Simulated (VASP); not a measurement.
# Ta3NbAl16 (P1) in VASP: relaxation of cell and atoms with PBE

Aim: the relaxation of cell and atoms of Ta3NbAl16 with PBE.

All numbers are computed with VASP 6.6.1; they aren't measurements. Logs are shortened: lines on timing, memory, paths and dates and some standing lists are left out, and cuts for length are marked.

## Step 1: The cell of the first run

The typed cell holds 20 atoms: a = 6.811 Å, b = 6.862 Å, c = 7.538 Å, α = 74.69°, β = 75.67°, γ = 85.36°.

## Step 2: Relaxation of cell and atoms, PBE

Contents of INCAR:

```
ALGO     = Normal         # electronic algorithm
EDIFF    = 1E-7           # SCF threshold, eV
EDIFFG   = -0.04          # ionic threshold
ENCUT    = 590            # plane-wave cutoff, eV
GGA      = PE             # functional
GGA_COMPAT= F            
IBRION   = 2              # ionic algorithm
ISIF     = 3              # what is computed and relaxed
ISMEAR   = 0              # smearing method
ISYM     = 0            
KPAR     = 8            
LASPH    = T              # aspherical terms in the spheres
LCHARG   = F              # write CHGCAR
LREAL    = F              # projectors in reciprocal space
LWAVE    = F              # write WAVECAR
NELM     = 120            # most SCF steps
NELMIN   = 4            
NSW      = 45             # ionic steps
PREC     = Accurate       # precision mode
SIGMA    = 0.1            # smearing width, eV
```

Contents of KPOINTS:

```
k-points
0
Gamma
  3 3 3
```

Contents of POSCAR:

```
Ta3NbAl16
1.0
   -4.3278021736      5.0456383009     -1.4823241080
   -4.3310653428     -1.4612718521      5.1185845765
    1.3302676416      5.2113132181      5.2809963244
Al Nb Ta
16 1 3
Direct
    0.9977749437      0.9901198758      0.9420235310
    0.5071037115      0.4756060648      0.9493685215
    0.6032619667      0.1030659194      0.1504538401
    0.1027071565      0.6095593524      0.1589594279
    0.6820237168      0.6946363366      0.1514536671
    0.8049585890      0.3120769288      0.3440889905
    0.3071232706      0.8107634846      0.3553846146
    0.3939681902      0.3824466920      0.3438044230
    0.5037673093      0.0043107835      0.5539263564
    0.0112525219      0.5127021472      0.5609176022
    0.8950435827      0.8960948645      0.3547656278
    0.5977493127      0.5847473324      0.5512226621
    0.7165375552      0.1971634997      0.7391294273
    0.2978313044      0.2962505950      0.7405350133
    0.9074508080      0.4151381293      0.9494138793
    0.3994606169      0.9127205245      0.9517650290
    0.7734102394      0.7870613304      0.7555863622
    0.1869469956      0.2062049805      0.1363381436
    0.1003035494      0.1019550295      0.5361181178
    0.2271999430      0.6937666796      0.7615377614
```

Potentials or basis: VASP PAW PBE potentials, release 64 (Al, Nb_sv, Ta_pv).

On the command line:

```bash
> cat potpaw_PBE.64/Al/POTCAR potpaw_PBE.64/Nb_sv/POTCAR potpaw_PBE.64/Ta_pv/POTCAR > POTCAR
> mpirun -np 8 vasp_std > vasp.out
```

OUTCAR:

```text
EDIFF = 1E-7
   EDIFFG = -0.04
   ENCUT = 590
   GGA = PE
   IBRION = 2
   ISIF = 3
   ISMEAR = 0
   ISYM = 0
   LASPH = T
   LREAL = F
   NELM = 120
   NELMIN = 4
   NSW = 45
   PREC = Accurate

 ion  position               nearest neighbor table
   1  0.998  0.990  0.942-  16 2.76  13 2.81   4 2.83  19 2.87  20 2.88  14 2.89  18 2.90   3 2.92
                            11 2.92   5 2.93  15 2.94  17 2.95
   2  0.507  0.476  0.949-  15 2.72   3 2.73  20 2.76  17 2.77   8 2.79  18 2.81  12 2.81  13 2.87
                             5 2.90  14 2.91   4 3.02  16 3.03
   3  0.603  0.103  0.150-   2 2.73   8 2.80   5 2.81   7 2.82   9 2.85  16 2.87  11 2.87  18 2.89
                            13 2.91   6 2.91   1 2.92  15 2.94
   4  0.103  0.610  0.159-  20 2.82  18 2.82   6 2.83   1 2.83   8 2.83  10 2.84  11 2.84  16 2.87
                             5 2.89   7 2.91  15 2.91   2 3.02
   5  0.682  0.695  0.151-  17 2.80   3 2.81   7 2.81   6 2.82  16 2.83  12 2.83   8 2.86  15 2.87
                             4 2.89   2 2.90   1 2.93  11 2.98
   6  0.805  0.312  0.344-  15 2.79  13 2.79   8 2.80   5 2.82  12 2.82   4 2.83  18 2.83  19 2.84
                            11 2.86   3 2.91   9 2.92  10 3.03
   7  0.307  0.811  0.355-  19 2.80   5 2.81   3 2.82  11 2.82  10 2.84   9 2.85  16 2.85  12 2.87
                            20 2.87   4 2.91  18 2.95   8 2.97
   8  0.394  0.382  0.344-  19 2.74   2 2.79   3 2.80   6 2.80  14 2.81   9 2.81   4 2.83   5 2.86
                            18 2.87  10 2.92   7 2.97  12 2.97
   9  0.504  0.004  0.554-  17 2.77  19 2.80   8 2.81  16 2.81  20 2.82  14 2.83  13 2.84   7 2.85
                             3 2.85  11 2.86  12 2.90   6 2.92
  10  0.011  0.513  0.561-  15 2.75  14 2.76  12 2.84  11 2.84   4 2.84   7 2.84  17 2.85  19 2.88
                            13 2.89  20 2.90   8 2.92   6 3.03
  11  0.895  0.896  0.355-   7 2.82  17 2.84  10 2.84   4 2.84  19 2.85   6 2.86   9 2.86   3 2.87
                            12 2.90  18 2.90   1 2.92   5 2.98
  12  0.598  0.585  0.551-  20 2.79  14 2.80   2 2.81   6 2.82  13 2.82   5 2.83  10 2.84  17 2.84
                             7 2.87  11 2.90   9 2.90   8 2.97
  13  0.717  0.197  0.739-  17 2.78   6 2.79  19 2.81   1 2.81  12 2.82   9 2.84   2 2.87  14 2.88
                            10 2.89  16 2.89   3 2.91  15 3.00
  14  0.298  0.296  0.741-  10 2.76  20 2.77  18 2.80  12 2.80   8 2.81  16 2.82   9 2.83  13 2.88
                            19 2.89   1 2.89   2 2.91  15 2.91
  15  0.907  0.415  0.949-   2 2.72  18 2.74  10 2.75   6 2.79  17 2.79  20 2.85   5 2.87  14 2.91
                             4 2.91   3 2.94   1 2.94  13 3.00
  16  0.399  0.913  0.952-   1 2.76  17 2.81   9 2.81  20 2.82  14 2.82   5 2.83  18 2.85   7 2.85
                             3 2.87   4 2.87  13 2.89   2 3.03
  17  0.773  0.787  0.756-   9 2.77   2 2.77  13 2.78  15 2.79   5 2.80  16 2.81  11 2.84  12 2.84
                            10 2.85   1 2.95  19 3.07  20 3.11
  18  0.187  0.206  0.136-  15 2.74  14 2.80   2 2.81   4 2.82  19 2.83   6 2.83  16 2.85   8 2.87
                             3 2.89   1 2.90  11 2.90   7 2.95
  19  0.100  0.102  0.536-   8 2.74   9 2.80   7 2.80  13 2.81  18 2.83   6 2.84  11 2.85   1 2.87
                            10 2.88  14 2.89  20 3.05  17 3.07
  20  0.227  0.694  0.762-   2 2.76  14 2.77  12 2.79   4 2.82  16 2.82   9 2.82  15 2.85   7 2.87
                             1 2.88  10 2.90  19 3.05  17 3.11

IMPORTANT INFORMATION: All symmetrisations will be switched off!
NOSYMM: (Re-)initialisation of all symmetry stuff for point group C_1.

----------------------------------------------------------------------------------------

                                     Primitive cell

  volume of cell :     329.1768

  direct lattice vectors                    reciprocal lattice vectors
    -4.327802174  5.045638301 -1.482324108    -0.104477339  0.090168643 -0.062661323
    -4.331065343 -1.461271852  5.118584576    -0.104414557 -0.063440734  0.088905353
     1.330267642  5.211313218  5.280996324     0.071877623  0.086799136  0.085598628

  length of vectors
     6.810699104  6.862459508  7.537660090     0.151566289  0.151100259  0.141518931

  position of ions in fractional coordinates (direct lattice)
     0.997774944  0.990119876  0.942023531
     0.507103712  0.475606065  0.949368521
     0.603261967  0.103065919  0.150453840
     0.102707157  0.609559352  0.158959428
     0.682023717  0.694636337  0.151453667
     0.804958589  0.312076929  0.344088990
[... 12 lines left out ...]
     0.100303549  0.101955029  0.536118118
     0.227199943  0.693766680  0.761537761

  ion indices of the primitive-cell ions
   primitive index   ion index
                 1           1
                 2           2
                 3           3
                 4           4
                 5           5
                 6           6
[... 12 lines left out ...]
                19          19
                20          20

----------------------------------------------------------------------------------------

 KPOINTS: k-points

Automatic generation of k-mesh.
 Grid dimensions read from file:
 generate k-points for:    3    3    3

 Generating k-lattice:

  Cartesian coordinates                     Fractional coordinates (reciprocal lattice)
    -0.034825780  0.030056214 -0.020887108     0.333333333 -0.000000000  0.000000000
    -0.034804852 -0.021146911  0.029635118     0.000000000  0.333333333 -0.000000000
     0.023959208  0.028933045  0.028532876    -0.000000000  0.000000000  0.333333333

  Length of vectors
     0.050522096  0.050366753  0.047172977

  Shift w.r.t. Gamma in fractional coordinates (k-lattice)
     0.000000000  0.000000000  0.000000000

 Subroutine IBZKPT returns following result:
 ===========================================

 Found     14 irreducible k-points:

 Following reciprocal coordinates:
            Coordinates               Weight
  0.000000  0.000000  0.000000      1.000000
  0.333333  0.000000  0.000000      2.000000
  0.000000  0.333333  0.000000      2.000000
  0.333333  0.333333  0.000000      2.000000
 -0.333333  0.333333  0.000000      2.000000
  0.000000  0.000000  0.333333      2.000000
  0.333333  0.000000  0.333333      2.000000
 -0.333333  0.000000  0.333333      2.000000
  0.000000  0.333333  0.333333      2.000000
  0.333333  0.333333  0.333333      2.000000
 -0.333333  0.333333  0.333333      2.000000
  0.000000 -0.333333  0.333333      2.000000
  0.333333 -0.333333  0.333333      2.000000
 -0.333333 -0.333333  0.333333      2.000000
   k-points           NKPTS =     14   k-points in BZ     NKDIM =     14   number of bands    NBANDS=     58
   number of dos      NEDOS =    301   number of ions     NIONS =     20
   total plane-waves  NPLWV = 174960
   dimension x,y,z NGX =    54 NGY =   54 NGZ =   60
   dimension x,y,z NGXF=   108 NGYF=  108 NGZF=  120
   ions per type =              16   1   3
   NGX,Y,Z   is equivalent  to a cutoff of  13.18, 13.08, 13.23 a.u.
   NGXF,Y,Z  is equivalent  to a cutoff of  26.36, 26.16, 26.47 a.u.
 SYSTEM =  unknown system
   PREC   = accura    normal or accurate (medium, high low for compatibility)
   ISTART =      0    job   : 0-new  1-cont  2-samecut
   ICHARG =      2    charge: 1-file 2-atom 10-const
   ISPIN  =      1    spin polarized calculation?
   LNONCOLLINEAR =      F non collinear calculations
   LSORBIT =      F    spin-orbit coupling
   LASPH  =      T    aspherical Exc in radial PAW
   ENCUT  =  590.0 eV  43.36 Ry    6.59 a.u.  13.49 13.59 14.93*2*pi/ulx,y,z
   NELM   =    120;   NELMIN=  4; NELMDL= -5     # of ELM steps
   EDIFF  = 0.1E-06   stopping-criterion for ELM
   LREAL  =      F    real-space projection
   EDIFFG = -.4E-01   stopping-criterion for IOM
   NSW    =     45    number of steps for IOM
   IBRION =      2    ionic relax: 0-MD 1-quasi-New 2-CG
   NFREE  =      1    steps in history (QN), initial steepest desc. (CG)
   ISIF   =      3    stress and relaxation
   ISYM   =      0    0-nonsym 1-usesym 2-fastsym
   POTIM  = 0.5000    time-step for ionic-motion
   TEBEG  =    0.0;   TEEND  =   0.0 temperature during run
   PSTRESS=    0.0 pullay stress
   NELECT =      94.0000    total number of electrons
   NUPDOWN=      -1.0000    fix difference up-down
   EMIN   =  10.00;   EMAX   =-10.00  energy-range for DOS
   EFERMI =   0.00;   METHOD = LEGACY
   ISMEAR =     0;   SIGMA  =   0.10  broadening in eV -4-tet -1-fermi 0-gaus
   EFERMI_NEDOS =   21; number of points for ismear=-14 and -15
   IALGO  =     38    algorithm
   IMIX   =      4    mixing-type and parameters
     AMIX     =   0.40;   BMIX     =  1.00
     AMIX_MAG =   1.60;   BMIX_MAG =  1.00
  volume/ion in A,a.u.               =      16.46       111.07
  Fermi-wavevector in a.u.,A,eV,Ry     =   1.078055  2.037229 15.812734  1.162203
  Thomas-Fermi vector in A             =   2.213984
   LORBIT       =      0    0 simple, 1 ext, 2 COOP (PROOUT), +10 PAW based schemes
   GGA     = PE    functional components
   LHFCALC =     F    Hartree Fock is set to
   AEXX    =    0.0000 exact exchange contribution
   IVDW    =     0    specifies the selected vdW correction
   LEPSILON=     F    determine dielectric tensor
   LRPA    =     F    only Hartree local field effects (RPA)
 conjugate gradient relaxation of ions
 non-spin polarized calculation
 Gauss-broadening in eV      SIGMA  =   0.10
  energy-cutoff  :      590.00
  volume of cell :      329.18
 maximum number of plane-waves:     10749
 NGX is ok and might be reduce to    54

--------------------------------------- Ionic step        1  -------------------------------------------

 number of electron      94.0000003 magnetization

 Free energy of the ion-electron system (eV)
  ---------------------------------------------------
  ext. energy  EPLUGINS =         0.00000000
  ---------------------------------------------------
  free energy    TOTEN  =      -108.16006325 eV

  energy without entropy =     -108.10388932  energy(sigma->0) =     -108.13197628

------------------------ aborting loop because EDIFF is reached ----------------------------------------

  FORCE on cell =-STRESS in cart. coord.  units (eV):
  Direction    XX          YY          ZZ          XY          YZ          ZX
  --------------------------------------------------------------------------------------
  -------------------------------------------------------------------------------------
  Total       -0.7034884     -0.8188323      1.9647201      1.4553292     -1.2417034      0.2737000
  in kB       -3.4240357     -3.9854401      9.5627325      7.0834133     -6.0436486      1.3321591
  external PRESSURE =       0.7177522 kB  Pullay stress =       0.0000000 kB
[... 143 lines left out ...]
  FREE ENERGIE OF THE ION-ELECTRON SYSTEM (eV)
  ---------------------------------------------------
  free  energy   TOTEN  =      -108.2147041687 eV

  energy  without entropy=     -108.1637681541  energy(sigma->0) =     -108.18923616

[... ionic steps 4 to 7 ...]

--------------------------------------- Ionic step        8  -------------------------------------------

 number of electron      94.0000004 magnetization

------------------------ aborting loop because EDIFF is reached ----------------------------------------

  FORCE on cell =-STRESS in cart. coord.  units (eV):
  Direction    XX          YY          ZZ          XY          YZ          ZX
  --------------------------------------------------------------------------------------
  -------------------------------------------------------------------------------------
  Total       -0.1404227     -0.2958813     -0.0386368     -0.0175745     -0.0242234     -0.0082648
  in kB       -0.6828310     -1.4387766     -0.1878787     -0.0854590     -0.1177907     -0.0401890
  external PRESSURE =      -0.7698288 kB  Pullay stress =       0.0000000 kB
[... 93 lines left out ...]
  energy  without entropy=     -108.1868875422  energy(sigma->0) =     -108.21199076

--------------------------------------- Ionic step       10  -------------------------------------------

 number of electron      94.0000005 magnetization

 Free energy of the ion-electron system (eV)
  ---------------------------------------------------
  ext. energy  EPLUGINS =         0.00000000
  ---------------------------------------------------
  free energy    TOTEN  =      -108.23784885 eV

  energy without entropy =     -108.18765822  energy(sigma->0) =     -108.21275353

 E-fermi :   8.0059     XC(G=0): -10.7891

 val. band max:        8.0012849507   @ k =   0.3333  -0.3333   0.3333
 cond. band min:       8.0162659365   @ k =   0.0000   0.0000   0.3333
 fundamental gap:      0.0149809858
 Fermi energy:         8.0058590146

 k-point     1 :       0.0000    0.0000    0.0000
  band No.  band energies     occupation
      1     -46.6829      2.00000
      2     -26.3758      2.00000
      3     -26.3533      2.00000
      4     -26.3129      2.00000
      5     -26.2623      2.00000
      6     -26.2414      2.00000
[... 890 lines left out ...]
  FREE ENERGIE OF THE ION-ELECTRON SYSTEM (eV)
  ---------------------------------------------------
  free  energy   TOTEN  =      -108.2378488459 eV

  energy  without entropy=     -108.1876582222  energy(sigma->0) =     -108.21275353

 reached required accuracy - stopping structural energy minimisation
```

Wall time 16 min (8 MPI ranks of AMD EPYC 7R13 (Zen 3), shared host); peak memory 0.62 GiB.

What came out:

```
Free energy                           : -108.2378 eV
Relaxed volume                        : 16.46 Å³/atom
Relaxed cell                          : a = 6.753 Å, b = 6.883 Å, c = 7.536 Å, α = 75.12°, β = 76.58°, γ = 86.70°
Space group after relaxing (to 0.1 Å) : P1 (No. 1)
Energy gained by relaxing             : 3.9 meV/atom
Ionic steps                           : 10
Pressure after relaxing               : 0.0 GPa
Largest force after relaxing          : 0.035 eV/Å
Band gap on the k mesh                : zero (bands 47 and 48 overlap by 0.28 eV)
```

Forces on the atoms (eV/Å):
```
Al   0.009  0.021  0.009
Al  -0.015  0.003  0.003
Al   0.004  0.008  0.024
Al   0.001  0.004  0.011
Al  -0.006 -0.029 -0.019
Al  -0.014 -0.014  0.015
Al  -0.017  0.001 -0.010
Al   0.010 -0.005  0.010
Al   0.002 -0.009  0.012
Al  -0.002  0.002 -0.007
Al  -0.006 -0.004  0.000
Al   0.024  0.000 -0.024
Al  -0.003  0.015  0.006
Al   0.009 -0.002 -0.002
Al   0.003 -0.009  0.011
Al  -0.011  0.007 -0.002
Nb   0.000  0.004 -0.015
Ta   0.004  0.010 -0.006
Ta   0.006 -0.002 -0.007
Ta   0.002 -0.002 -0.009
```

Step by step:
| step | energy change (eV) | largest force (eV/Å) | pressure (GPa) | volume (Å³) |
| --- | --- | --- | --- | --- |
| 1 | 0.0000 | 0.2648 | 0.07 | 329.18 |
| 2 | -0.0410 | 0.1657 | -0.08 | 329.52 |
| 3 | -0.0546 | 0.1630 | -0.19 | 329.84 |
| 4 | -0.0642 | 0.1278 | 0.17 | 328.79 |
| 5 | -0.0671 | 0.1044 | 0.51 | 327.85 |
| 6 | -0.0729 | 0.0828 | 0.10 | 329.00 |
| 7 | -0.0738 | 0.1012 | -0.15 | 329.69 |
| 8 | -0.0757 | 0.0644 | -0.08 | 329.48 |
| 9 | -0.0770 | 0.0452 | 0.04 | 329.13 |
| 10 | -0.0778 | 0.0348 | -0.01 | 329.28 |

Final structure:
```
Al Nb Ta
1.0
    -4.26096    5.00583   -1.54537
    -4.29953   -1.53503    5.15140
     1.39367    5.17955    5.29293
Al Nb Ta
16 1 3
Direct
  0.00087 0.98606 0.93943
  0.50398 0.47597 0.95273
  0.60222 0.10522 0.15033
  0.10918 0.60885 0.15433
  0.68349 0.69691 0.15440
  0.80838 0.31169 0.34701
  0.30215 0.80886 0.35275
  0.39269 0.38277 0.34458
  0.50606 0.00856 0.55280
  0.01092 0.51238 0.55833
  0.89009 0.89721 0.35099
  0.59771 0.58869 0.54938
  0.71965 0.19623 0.74184
  0.29425 0.29502 0.74362
  0.90770 0.41515 0.94674
  0.39861 0.91382 0.95413
  0.76828 0.78768 0.75920
  0.18585 0.20425 0.13990
  0.10168 0.09605 0.53996
  0.23213 0.69503 0.75434
```

Caveat: spin-orbit coupling is left out, which moves the levels of the heavy elements.
